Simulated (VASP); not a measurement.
Set up this calculation in VASP 6.6.1, as the native input.

| Property | Result |
| --- | --- |
| Task | single point |
| Functional | BLYP |
| Potentials or basis | VASP PAW PBE potentials, release 64 (Co, In_d) |
| Cutoff | 520 eV |
| k mesh | 4 × 4 × 4, shifted |
| Occupations | methfessel-paxton, width 0.0524 eV |
| Spin | no spin polarisation |
| Dipole correction | no |
| k mesh for the DOS | 6 × 6 × 6 |
| Occupations for the DOS | tetrahedron |
| Further INCAR settings | ALGO = Normal; EDIFF = 1e-06; NBANDS = 30 |

InCo:

```xyz
4
Lattice="4.3275 -0.0178 0.0426 -0.0178 4.2647 0.0258 0.0408 0.0247 4.1436" Properties=species:S:1:pos:R:3 pbc="T T T"
Co    4.3016    2.1074    2.0651
Co    2.1975    4.2205    2.1870
In   -0.0139    4.1085    0.1620
In    2.0006    2.0297    0.0522
```

The input as run:

POSCAR

```
InCo
1.0
    4.3275010000     -0.0178470000      0.0425610000
   -0.0178470000      4.2646890000      0.0257760000
    0.0408140000      0.0247180000      4.1436070000
Co In
2 2
Direct
    0.9914830000      0.4954840000      0.4851040000
    0.5070080000      0.9887680000      0.5164540000
    0.0004380000      0.9631820000      0.0331080000
    0.4642330000      0.4778520000      0.0048670000
```

INCAR.step1

```
PREC = Accurate
ENCUT = 520
EDIFF = 1E-6
ISMEAR = 1
SIGMA = 0.0524
LREAL = False
LASPH = True
NELM = 120
ALGO = Normal
ISIF = 2
LWAVE = False
LCHARG = True
LMAXMIX = 4
GGA = B5
ALDAX = 1.0
AGGAX = 1.0
AGGAC = 1.0
ALDAC = 0.0
NBANDS = 30
GGA_COMPAT = False
NEDOS = 2001
LORBIT = 11
```

KPOINTS.step1

```
Automatic mesh
0
Gamma
  4 4 4
  0 0.5 0.5
```

INCAR.step2

```
PREC = Accurate
ENCUT = 520
EDIFF = 1E-6
ISMEAR = -5
SIGMA = 0.0524
LREAL = False
LASPH = True
NELM = 120
ALGO = Normal
ISIF = 2
LWAVE = False
LCHARG = False
LMAXMIX = 4
GGA = B5
ALDAX = 1.0
AGGAX = 1.0
AGGAC = 1.0
ALDAC = 0.0
LORBIT = 11
NBANDS = 30
NEDOS = 1001
ICHARG = 11
GGA_COMPAT = False
```

KPOINTS.step2

```
regular mesh
0
Gamma
  6 6 6
```

Potentials or basis: VASP PAW PBE potentials, release 64 (Co, In_d).

Launch:

```sh
$ cat potpaw_PBE.64/Co/POTCAR potpaw_PBE.64/In_d/POTCAR > POTCAR
$ cp INCAR.step1 INCAR
$ cp KPOINTS.step1 KPOINTS
$ mpirun -np 1 vasp_std > vasp.out
$ cp INCAR.step2 INCAR
$ cp KPOINTS.step2 KPOINTS
$ mpirun -np 1 vasp_std > vasp.out
```

Results of the run:

| Property | Result |
| --- | --- |
| Valence electrons inside the program's atomic spheres | Co 7.96, 7.94; In 11.42, 11.41 |

Caveat: the k points lie up to 0.38 Å⁻¹ apart; the run has no spin polarisation.

Run time: 5.1 min on 1 thread of Intel(R) Xeon(R) Processor (Emerald Rapids), with other jobs on the host, peak memory 0.33 GiB.
